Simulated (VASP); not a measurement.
Runs of VASP 6.6.1 on Na. The cell holds a molecule in a box, 1 atom: a = 10.500 Å, b = 11.000 Å, c = 11.500 Å, α = 90.00°, β = 90.00°, γ = 90.00°. 

```tsv
level	potentials or basis	gap on the mesh (eV)	moment (μB)
LDA	VASP PAW LDA potentials, release 64 (Na_pv)	(a)	1.00
PBE+D4	VASP PAW PBE potentials, release 64 (Na_pv)	1.63	1.00
RPBE	VASP PAW PBE potentials, release 64 (Na_pv)	1.40	1.00
PBE	VASP PAW PBE potentials, release 64 (Na_pv)	1.63	1.00
PBEsol	VASP PAW PBE potentials, release 64 (Na_pv)	1.60	1.00
```

Alike in all rows: task single point; spin collinear; cell as given; k mesh 1 × 1 × 1; cutoff (eV) 400; smearing gaussian 0.005 eV.

Problem. Estimate the missing entries.

Solution. (a) 0.98.

Timing: 5 timed runs behind this took 80 s to 3 min of wall time each (median 2.5 min), on one MPI rank of Intel Xeon (Emerald Rapids) or Intel Xeon 8481C. The hosts were shared, so the times are rough.
